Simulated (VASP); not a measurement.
A run of VASP 6.6.1:

Contents of INCAR:

```
  ALGO = Normal
  EDIFF = 1E-8
  ENCUT = 520
  GGA = PE
  ISIF = 2
  ISMEAR = -1
  LASPH = True
  LCHARG = False
  LEFG = True
  LREAL = False
  LWAVE = False
  NBANDS = 11
  NELM = 60
  PREC = Accurate
  SIGMA = 0.08
```

KPOINTS

```
k-points
0
Gamma
  13 13 13
```

File POSCAR:

```
Ca
1.0
   -2.2120965889      2.2120965889      2.2120965889
    2.2120965889     -2.2120965889      2.2120965889
    2.2120965889      2.2120965889     -2.2120965889
Ca
1
Direct
    0.0000000000      0.0000000000      0.0000000000
```

Potentials or basis: VASP PAW PBE potentials, release 64 (Ca_sv).

Run with:

```sh
$ cat potpaw_PBE.64/Ca_sv/POTCAR > POTCAR
$ mpirun -np 1 vasp_std > vasp.out
```

Hardware: 1 thread of Intel Xeon 8259CL, on a shared host.

**Question.** How long does it take, and how much memory?

**Answer.** Run time: 50 s on 1 thread of Intel Xeon 8259CL, with other jobs on the host, peak memory 0.18 GiB. Counts: scf iterations 15, k points 84.
